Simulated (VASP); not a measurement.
A run of VASP 6.6.1 is set up as follows.

The input INCAR:

```
SYSTEM = Si7GeO15
  ALGO = Normal
  EDIFF = 1E-6
  ENCUT = 520
  GGA = PE
  GGA_COMPAT = .FALSE.
  ISIF = 2
  ISMEAR = -1
  LASPH = .TRUE.
  LCHARG = .TRUE.
  LELF = .TRUE.
  LREAL = .FALSE.
  LVHAR = .TRUE.
  LWAVE = .FALSE.
  NBANDS = 83
  NELECT = 130.0
  NELM = 120
  PREC = Accurate
  SIGMA = 0.01
```

File KPOINTS:

```
k-points
0
G
  1 1 1
  0 0 0
```

File POSCAR:

```
Si7GeO15
1.0
    0.0000000000      5.0813926900      7.0944098900
    5.0813926900      0.0000000000      7.0944098900
    5.0813926900      5.0813926900      0.0000000000
Si Ge O
7 1 15
Direct
    0.3017587898      0.1872793478      0.4896250385
    0.8124686100      0.6670984241      1.0050957003
    0.1178360389      0.6171902819      0.1867930450
    0.7073200110      0.0085111968      0.6043760941
    0.3750322740      0.8694441711      0.3016662632
    0.8903536294      0.3419667658      0.8356777039
   -0.0382657287      0.0352286896      0.2303742823
    0.4377285269      0.6153642766      0.7326966622
    0.0910558862      0.2360086669      0.6564826789
    0.5742754088      0.7590094093      0.1235391897
    0.9914393031      0.8114787970      0.3040100750
    0.4836408808      0.0856903339      0.6134158397
    0.9493849430      0.6216068904      1.1418204899
    0.1722148142      1.0053706552      0.2022370568
    0.6911354728      0.5072380539      0.7123447215
   -0.1387389771      0.1716753318      0.0234904546
    0.3544131382      0.6952313165      0.5113430174
    0.3914142979     -0.0022559264      0.3937493852
    0.9104751726      0.4608376147      0.9362758212
    0.2654641534      0.6567066968      0.9627719584
    0.7923988978      0.1393934715      0.4401927128
    0.2722810523      0.3933760035      0.3213666313
    0.8171261205      0.8424109210      0.7920425659
```

Potentials or basis: VASP PAW PBE potentials, release 64 (Si, Ge_d, O).

The run is started by

```console
$ cat potpaw_PBE.64/Si/POTCAR potpaw_PBE.64/Ge_d/POTCAR potpaw_PBE.64/O/POTCAR > POTCAR
$ mpirun -np 1 vasp_gam > vasp.out
```

(1) Estimate the largest force.

Results:

(1) 0.297 eV/Å.

Caveat: the k points lie up to 0.98 Å⁻¹ apart; the cell carries a net charge on a neutralising background, which shifts energy and pressure.

Timing: the PBE single point behind this (23 atoms in its input) took 51 s on one MPI rank of Intel Xeon 6975P-C (Granite Rapids). The host was shared with other jobs, which can slow a run.
